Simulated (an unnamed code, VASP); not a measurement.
**Two plane-wave programs on Cl**

```xyz
20
Lattice="8.4343 0.0000 0.0000 0.0000 8.4343 0.0000 0.0000 0.0000 8.4343" Properties=species:S:1:pos:R:3 pbc="T T T"
Cl    5.8292    3.0513    7.5631
Cl    5.9911    3.6059    5.6173
Cl    3.6207    6.6110    5.9273
Cl    4.3084    5.9594    7.7303
Cl    2.0125    0.1425    0.0913
Cl    0.0128    0.3533    0.3910
Cl    2.3495    3.5070    3.3512
Cl    2.4188    3.3177    1.3231
Cl    7.6210    8.5211    6.1585
Cl    7.1104    8.4533    4.1924
Cl    5.1910    5.1993    2.1918
Cl    5.6592    3.2250    2.4200
Cl    2.0368    3.4573    6.7697
Cl    0.6143    4.8496    7.0330
Cl    5.2636   -0.2457    2.1735
Cl    5.3841    0.4324    0.2351
Cl    2.2581    0.8207    3.6515
Cl    2.2577   -1.2395    3.5305
Cl   -0.3984    5.1116    3.9004
Cl   -0.0457    5.2741    1.9118
```

Alike in both runs: functional PBE; k mesh 1 × 1 × 1; occupations fermi-dirac, width 0.05 eV; no spin polarisation.

The unnamed code relaxed the structure, and its values are those at the end. VASP's run is a single point on that final structure, the one shown.

```csv
,VASP,unnamed code
version,VASP 6.6.1,unnamed code
potentials or method,"VASP PAW PBE potentials, release 64 (Cl)","scalar-relativistic, plane waves, PAW"
plane-wave cutoff (eV),520,420
valence electrons in the cell,140,140
```

|  | VASP | unnamed code | unnamed code less VASP |
| --- | --- | --- | --- |
| rms of the force components (eV/Å) | 0.123 | 0.064 | -0.0580 |

Run times:

|  | unnamed code | VASP |
| --- | --- | --- |
| wall time | 37 s | not given |
| run on | 1 thread | 1 core |
| processor | Intel Xeon Platinum 8488C (Sapphire Rapids) | Intel Xeon Platinum 8375C (Ice Lake) |
| launch command | `dft run input.yaml --threads 1 --pin off --max-ram 3072MiB --backend cpu --events-out ev --progress --plain --runs-dir out` | `mpirun -np 1 vasp_gam > vasp.out` |

Each time is that of a single run on a host shared with other jobs, which can slow it. The unnamed code's time covers its whole relaxation, of 13 steps. The unnamed code was a development build.
